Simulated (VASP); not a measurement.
# Br (Fmmm) in VASP: relaxation of cell and atoms with PBE

Aim: the relaxation of cell and atoms of Br with PBE.

Everything below comes from runs of VASP 6.6.1. Logs are shortened: lines on timing, memory, paths and dates and some standing lists are left out, and cuts for length are marked.

## (1) The cell of the first run

Symmetry: Fmmm, No. 69, orthorhombic system. Conventional cell: a = 4.316 Å, b = 8.502 Å, c = 9.643 Å, α = 90.00°, β = 90.00°, γ = 90.00°. Br (site symmetry mm2) has 1 Br at 2.35 Å within 3.1 Å.

## (2) Relaxation of cell and atoms, PBE

File INCAR:

```
  PREC = Accurate
  ENCUT = 600
  EDIFF = 1E-6
  ISMEAR = 0
  SIGMA = 0.01
  LREAL = F
  LASPH = T
  NELM = 100
  ALGO = Normal
  ISIF = 3
  LWAVE = F
  LCHARG = F
  GGA = PE
  IBRION = 2
  NSW = 100
  EDIFFG = -0.01
```

File KPOINTS:

```
regular mesh
0
Gamma
  10 10 10
```

File POSCAR:

```
Br
1.0
    0.0000000000      4.2510010227      4.8212561539
    2.1581062209      0.0000000000      4.8212561539
    2.1581062209      4.2510010227      0.0000000000
Br
2
Direct
    0.1220032978      0.1220032978      0.8779967022
    0.8779967022      0.8779967022      0.1220032978
```

Potentials or basis: VASP PAW PBE potentials, release 64 (Br).

On the command line:

```sh
$ cat potpaw_PBE.64/Br/POTCAR > POTCAR
$ mpirun -np 1 vasp_std > vasp.out
```

OUTCAR:

```text
PREC = Accurate
   ENCUT = 600
   EDIFF = 1E-6
   ISMEAR = 0
   LREAL = F
   LASPH = T
   NELM = 100
   ISIF = 3
   GGA = PE
   IBRION = 2
   NSW = 100
   EDIFFG = -0.01

 ion  position               nearest neighbor table
   1  0.122  0.122  0.878-   2 2.35
   2  0.878  0.878  0.122-   1 2.35

  LATTYP: Found a face centered orthorhombic cell.
 ALAT       =     4.3162124418
 B/A-ratio  =     1.9697830355
 C/A-ratio  =     2.2340217118

  Lattice vectors:

 A1 = (   0.0000000000,   4.2510010227,   4.8212561539)
 A2 = (   2.1581062209,   0.0000000000,   4.8212561539)
 A3 = (   2.1581062209,   4.2510010227,   0.0000000000)

Analysis of symmetry for initial positions (statically):
=====================================================================
 Subroutine PRICEL returns:
 Original cell was already a primitive cell.

 Routine SETGRP: Setting up the symmetry group for a
 face centered orthorhombic supercell.

 Subroutine GETGRP returns: Found  8 space group operations
 (whereof  8 operations were pure point group operations)
 out of a pool of  8 trial point group operations.

The static configuration has the point symmetry D_2h.

Analysis of symmetry for dynamics (positions and initial velocities):
=====================================================================
 Subroutine PRICEL returns:
 Original cell was already a primitive cell.

 Routine SETGRP: Setting up the symmetry group for a
 face centered orthorhombic supercell.

 Subroutine GETGRP returns: Found  8 space group operations
 (whereof  8 operations were pure point group operations)
 out of a pool of  8 trial point group operations.

The dynamic configuration has the point symmetry D_2h.

 Subroutine INISYM returns: Found  8 space group operations
 (whereof  8 operations are pure point group operations),
 and found     1 'primitive' translations

----------------------------------------------------------------------------------------

                                     Primitive cell

  volume of cell :      88.4615

  direct lattice vectors                    reciprocal lattice vectors
     0.000000000  4.251001023  4.821256154    -0.231684611  0.117619355  0.103707412
     2.158106221  0.000000000  4.821256154     0.231684611 -0.117619355  0.103707412
     2.158106221  4.251001023  0.000000000     0.231684611  0.117619355 -0.103707412

  length of vectors
     6.427715037  5.282228068  4.767434547     0.279762934  0.279762934  0.279762934

  position of ions in fractional coordinates (direct lattice)
     0.122003298  0.122003298  0.877996702
     0.877996702  0.877996702  0.122003298

  ion indices of the primitive-cell ions
   primitive index   ion index
                 1           1
                 2           2

----------------------------------------------------------------------------------------

 KPOINTS: regular mesh

Automatic generation of k-mesh.
 Grid dimensions read from file:
 generate k-points for:   10   10   10

 Generating k-lattice:

  Cartesian coordinates                     Fractional coordinates (reciprocal lattice)
    -0.023168461  0.011761936  0.010370741     0.100000000  0.000000000  0.000000000
     0.023168461 -0.011761936  0.010370741    -0.000000000  0.100000000 -0.000000000
     0.023168461  0.011761936 -0.010370741     0.000000000  0.000000000  0.100000000

  Length of vectors
     0.027976293  0.027976293  0.027976293

  Shift w.r.t. Gamma in fractional coordinates (k-lattice)
     0.000000000  0.000000000  0.000000000

 Subroutine IBZKPT returns following result:
 ===========================================

 Found    171 irreducible k-points:

 Following reciprocal coordinates:
            Coordinates               Weight
  0.000000  0.000000  0.000000      1.000000
  0.100000  0.000000 -0.000000      8.000000
  0.200000  0.000000 -0.000000      8.000000
  0.300000 -0.000000 -0.000000      8.000000
  0.400000 -0.000000 -0.000000      8.000000
  0.500000 -0.000000 -0.000000      4.000000
[... 16 lines left out ...]
  0.300000  0.300000  0.000000      2.000000
  0.400000  0.300000 -0.000000      8.000000
 [... further k-points ...]
   k-points           NKPTS =    171   k-points in BZ     NKDIM =    171   number of bands    NBANDS=     11
   number of dos      NEDOS =    301   number of ions     NIONS =      2
   total plane-waves  NPLWV =  90720
   dimension x,y,z NGX =    54 NGY =   42 NGZ =   40
   dimension x,y,z NGXF=   108 NGYF=   84 NGZF=   80
   ions per type =               2
   NGX,Y,Z   is equivalent  to a cutoff of  13.97, 13.22, 13.95 a.u.
   NGXF,Y,Z  is equivalent  to a cutoff of  27.93, 26.44, 27.90 a.u.
 SYSTEM =  unknown system
   PREC   = accura    normal or accurate (medium, high low for compatibility)
   ISTART =      0    job   : 0-new  1-cont  2-samecut
   ICHARG =      2    charge: 1-file 2-atom 10-const
   ISPIN  =      1    spin polarized calculation?
   LNONCOLLINEAR =      F non collinear calculations
   LSORBIT =      F    spin-orbit coupling
   LASPH  =      T    aspherical Exc in radial PAW
   ENCUT  =  600.0 eV  44.10 Ry    6.64 a.u.  12.84 10.55  9.52*2*pi/ulx,y,z
   NELM   =    100;   NELMIN=  2; NELMDL= -5     # of ELM steps
   EDIFF  = 0.1E-05   stopping-criterion for ELM
   LREAL  =      F    real-space projection
   EDIFFG = -.1E-01   stopping-criterion for IOM
   NSW    =    100    number of steps for IOM
   IBRION =      2    ionic relax: 0-MD 1-quasi-New 2-CG
   NFREE  =      1    steps in history (QN), initial steepest desc. (CG)
   ISIF   =      3    stress and relaxation
   ISYM   =      2    0-nonsym 1-usesym 2-fastsym
   POTIM  = 0.5000    time-step for ionic-motion
   TEBEG  =    0.0;   TEEND  =   0.0 temperature during run
   PSTRESS=    0.0 pullay stress
   NELECT =      14.0000    total number of electrons
   NUPDOWN=      -1.0000    fix difference up-down
   EMIN   =  10.00;   EMAX   =-10.00  energy-range for DOS
   EFERMI =   0.00;   METHOD = LEGACY
   ISMEAR =     0;   SIGMA  =   0.01  broadening in eV -4-tet -1-fermi 0-gaus
   EFERMI_NEDOS =   21; number of points for ismear=-14 and -15
   IALGO  =     38    algorithm
   IMIX   =      4    mixing-type and parameters
     AMIX     =   0.40;   BMIX     =  1.00
     AMIX_MAG =   1.60;   BMIX_MAG =  1.00
  volume/ion in A,a.u.               =      44.23       298.48
  Fermi-wavevector in a.u.,A,eV,Ry     =   0.885522  1.673394 10.669002  0.784149
  Thomas-Fermi vector in A             =   2.006567
   LORBIT       =      0    0 simple, 1 ext, 2 COOP (PROOUT), +10 PAW based schemes
   GGA     = PE    functional components
   LHFCALC =     F    Hartree Fock is set to
   AEXX    =    0.0000 exact exchange contribution
   IVDW    =     0    specifies the selected vdW correction
   LEPSILON=     F    determine dielectric tensor
   LRPA    =     F    only Hartree local field effects (RPA)
 conjugate gradient relaxation of ions
 non-spin polarized calculation
 Gauss-broadening in eV      SIGMA  =   0.01
  energy-cutoff  :      600.00
  volume of cell :       88.46
 maximum number of plane-waves:      2987
 NGX is ok and might be reduce to    54

--------------------------------------- Ionic step        1  -------------------------------------------

 number of electron      14.0000000 magnetization

 Free energy of the ion-electron system (eV)
  ---------------------------------------------------
  ext. energy  EPLUGINS =         0.00000000
  ---------------------------------------------------
  free energy    TOTEN  =        -3.17793149 eV

  energy without entropy =       -3.17793149  energy(sigma->0) =       -3.17793149

------------------------ aborting loop because EDIFF is reached ----------------------------------------

  FORCE on cell =-STRESS in cart. coord.  units (eV):
  Direction    XX          YY          ZZ          XY          YZ          ZX
  --------------------------------------------------------------------------------------
  -------------------------------------------------------------------------------------
  Total       -0.0009177      0.0146868      0.0402717      0.0000000      0.0000000      0.0000000
  in kB       -0.0166203      0.2660012      0.7293847      0.0000000      0.0000000      0.0000000
  external PRESSURE =       0.3262552 kB  Pullay stress =       0.0000000 kB

 VOLUME and BASIS-vectors are now :
 -----------------------------------------------------------------------------
  energy-cutoff  :      600.00
  volume of cell :       88.46
      direct lattice vectors                 reciprocal lattice vectors
     0.000000000  4.251001023  4.821256154    -0.231684611  0.117619355  0.103707412
     2.158106221  0.000000000  4.821256154     0.231684611 -0.117619355  0.103707412
     2.158106221  4.251001023  0.000000000     0.231684611  0.117619355 -0.103707412
[... 37 lines left out ...]
 POSITION                                       TOTAL-FORCE (eV/Angst)
 -----------------------------------------------------------------------------------
      2.15806      4.25251      1.17787         0.000000      0.000000     -0.022411
      2.15806      4.25251      8.47401         0.000000      0.000000      0.022411
 -----------------------------------------------------------------------------------
    total drift:                               -0.000000     -0.000000      0.000000

  FREE ENERGIE OF THE ION-ELECTRON SYSTEM (eV)
  ---------------------------------------------------
  free  energy   TOTEN  =        -3.1779262363 eV

  energy  without entropy=       -3.1779262363  energy(sigma->0) =       -3.17792624

--------------------------------------- Ionic step        3  -------------------------------------------

 number of electron      14.0000000 magnetization

 Free energy of the ion-electron system (eV)
  ---------------------------------------------------
  ext. energy  EPLUGINS =         0.00000000
  ---------------------------------------------------
  free energy    TOTEN  =        -3.17794208 eV

  energy without entropy =       -3.17794208  energy(sigma->0) =       -3.17794208

 E-fermi :  -1.2965     XC(G=0):  -6.6551

 val. band max:       -1.3874749145   @ k =   0.5000   0.5000   0.0000
 cond. band min:      -1.1024584042   @ k =   0.5000   0.5000   0.0000
 fundamental gap:      0.2850165103
 Fermi energy:        -1.2964596123

 k-point     1 :       0.0000    0.0000    0.0000
  band No.  band energies     occupation
      1     -17.3856      2.00000
      2     -14.3675      2.00000
      3      -6.9348      2.00000
      4      -4.0660      2.00000
      5      -3.4106      2.00000
      6      -2.7868      2.00000
      7      -1.7949      2.00000
      8       0.7511      0.00000
      9       3.3720      0.00000
     10       7.1729      0.00000
     11       8.0011      0.00000

 k-point     2 :       0.1000    0.0000   -0.0000
  band No.  band energies     occupation
      1     -17.3657      2.00000
      2     -14.3975      2.00000
      3      -6.8783      2.00000
      4      -4.0691      2.00000
      5      -3.5515      2.00000
      6      -2.7759      2.00000
      7      -1.8377      2.00000
      8       0.7366      0.00000
      9       3.5962      0.00000
     10       7.2735      0.00000
     11       7.9660      0.00000
[... 295 lines left out ...]
 k-point    24 :       0.4000    0.3000   -0.0000
  band No.  band energies     occupation
      1     -17.1301      2.00000
      2     -14.9354      2.00000
      3      -5.7276      2.00000
      4      -4.2147      2.00000
      5      -3.8190      2.00000
      6      -2.2659      2.00000
      7      -1.7303      2.00000
      8      -0.5635      0.00000
      9       4.0776      0.00000
     10       5.7855      0.00000
     11       7.5202      0.00000

 [... further k-points ...]

------------------------ aborting loop because EDIFF is reached ----------------------------------------

  FORCE on cell =-STRESS in cart. coord.  units (eV):
  Direction    XX          YY          ZZ          XY          YZ          ZX
  --------------------------------------------------------------------------------------
  -------------------------------------------------------------------------------------
  Total       -0.0026545      0.0163235     -0.0027044     -0.0000000      0.0000000      0.0000000
  in kB       -0.0480475      0.2954662     -0.0489518     -0.0000000      0.0000000      0.0000000
  external PRESSURE =       0.0661557 kB  Pullay stress =       0.0000000 kB

 VOLUME and BASIS-vectors are now :
 -----------------------------------------------------------------------------
  energy-cutoff  :      600.00
  volume of cell :       88.51
      direct lattice vectors                 reciprocal lattice vectors
     0.000000000  4.251699210  4.823427426    -0.231686988  0.117600041  0.103660728
     2.158084074  0.000000000  4.823427426     0.231686988 -0.117600041  0.103660728
     2.158084074  4.251699210  0.000000000     0.231686988  0.117600041 -0.103660728

 POSITION                                       TOTAL-FORCE (eV/Angst)
 -----------------------------------------------------------------------------------
      2.15808      4.25170      1.17709         0.000000      0.000000     -0.007539
      2.15808      4.25170      8.46976         0.000000      0.000000      0.007539
 -----------------------------------------------------------------------------------
    total drift:                               -0.000000     -0.000000     -0.000000

  FREE ENERGIE OF THE ION-ELECTRON SYSTEM (eV)
  ---------------------------------------------------
  free  energy   TOTEN  =        -3.1779420850 eV

  energy  without entropy=       -3.1779420850  energy(sigma->0) =       -3.17794208

 reached required accuracy - stopping structural energy minimisation
```

Wall time 8.5 min (1 thread of Intel Xeon Platinum 8375C at 2.90GHz (Ice Lake), shared host); peak memory 0.43 GiB.

What came out:

```
Free energy                           : -3.1779 eV
Relaxed volume                        : 44.26 Å³/atom
Relaxed cell                          : a = 6.430 Å, b = 5.284 Å, c = 4.768 Å, α = 79.35°, β = 53.87°, γ = 46.78°
Space group after relaxing (to 0.1 Å) : Fmmm (No. 69)
Energy gained by relaxing             : 0.0 meV/atom
Ionic steps                           : 3
Pressure after relaxing               : 0.0 GPa
Largest force after relaxing          : 0.008 eV/Å
Band gap on the k mesh                : 0.28 eV
```

Forces in eV/Å, atoms in the order of the input:
```
Br   0.000  0.000 -0.008
Br   0.000  0.000  0.008
```

Final structure:
```xyz
2
Lattice="0.0000 4.2517 4.8234 2.1581 0.0000 4.8234 2.1581 4.2517 0.0000" Properties=species:S:1:pos:R:3 pbc="T T T"
Br    2.1581    4.2517    1.1771
Br    2.1581    4.2517    8.4698
```

Levels at points of the mesh, in eV from the valence-band top:
| k point | band 3 | band 4 | band 5 | band 6 | band 7 | band 8 | band 9 | band 10 | band 11 |
| --- | --- | --- | --- | --- | --- | --- | --- | --- | --- |
| (0.00, 0.00, 0.00) | -5.55 | -2.68 | -2.02 | -1.40 | -0.41 | 2.14 | 4.76 | 8.56 | 9.39 |
| (0.50, 0.00, 0.00) | -4.92 | -3.33 | -2.64 | -1.05 | -0.81 | 1.41 | 6.65 | 8.01 | 9.02 |
| (0.50, 0.50, 0.00) | -3.87 | -2.89 | -2.32 | -1.01 | 0.00 | 0.28 | 5.27 | 6.96 | 8.81 |
| (0.50, 0.00, 0.50) | -5.48 | -3.34 | -2.10 | -1.48 | -0.63 | 2.12 | 7.05 | 7.31 | 8.79 |
| (0.00, 0.50, 0.50) | -3.88 | -2.97 | -2.74 | -1.67 | -0.05 | 0.38 | 6.37 | 8.53 | 9.01 |

Caveat: this functional lacks dispersion, which holds the molecules together, so the pressure and a relaxed volume are unreliable. A k mesh can miss the band edges.
